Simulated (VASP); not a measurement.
A run of VASP 6.6.1 is set up as follows.

File INCAR:

```
SYSTEM = GeSe5
PREC = Accurate ; ENCUT = 500
EDIFF = 1E-7 ; ISMEAR = 0
SIGMA = 0.2 ; LREAL = .FALSE.
LASPH = .TRUE. ; NELM = 120
ALGO = Normal ; ISIF = 3
LWAVE = .FALSE. ; LCHARG = .FALSE.
GGA = PE ; IBRION = 2
NSW = 36 ; EDIFFG = -0.08
GGA_COMPAT = .FALSE. ; NELMIN = 4
```

File KPOINTS:

```
Automatic mesh
0
G
  3 3 3
  0 0 0
```

Contents of POSCAR:

```
GeSe5
1.0
    0.0000000000      4.3187038500      4.3187038500
    4.3187038500      0.0000000000      4.3187038500
    4.3187038500      4.3187038500      0.0000000000
Ge Se
1 5
Direct
    0.0000000000      0.0000000000      0.0000000000
    0.2500000000      0.2500000000      0.2500000000
    0.1250000000      0.6250000000      0.6250000000
    0.6250000000      0.6250000000      0.6250000000
    0.6250000000      0.1250000000      0.6250000000
    0.6250000000      0.6250000000      0.1250000000
```

Potentials or basis: VASP PAW PBE potentials, release 64 (Ge_d, Se).

The run is started by

```bash
$ cat potpaw_PBE.64/Ge_d/POTCAR potpaw_PBE.64/Se/POTCAR > POTCAR
$ mpirun -np 1 vasp_std > vasp.out
```

(1) Predict the relaxed cell.

(2) What does it give for the band gap on the k mesh?

(3) What does it give for the relaxed volume?

(4) Estimate the space group after relaxing (to 0.1 Å).

Answers

(1) a = 5.716 Å, b = 5.716 Å, c = 5.716 Å, α = 60.00°, β = 60.00°, γ = 60.00°.

(2) zero (bands 22 and 23 overlap by 1.62 eV).

(3) 22.00 Å³/atom.

(4) F-43m (No. 216).

Caveat: the k points lie up to 0.45 Å⁻¹ apart in the final cell, too coarse for converged energies and pressures of a metal; the volume moved by over 15 % at a fixed basis, so the end points are rough.

Time and hardware: the PBE cell relaxation behind this (6 atoms in its input) took 3.1 min of wall time on one MPI rank of Intel Xeon (Emerald Rapids). The host was shared, so the time is rough.
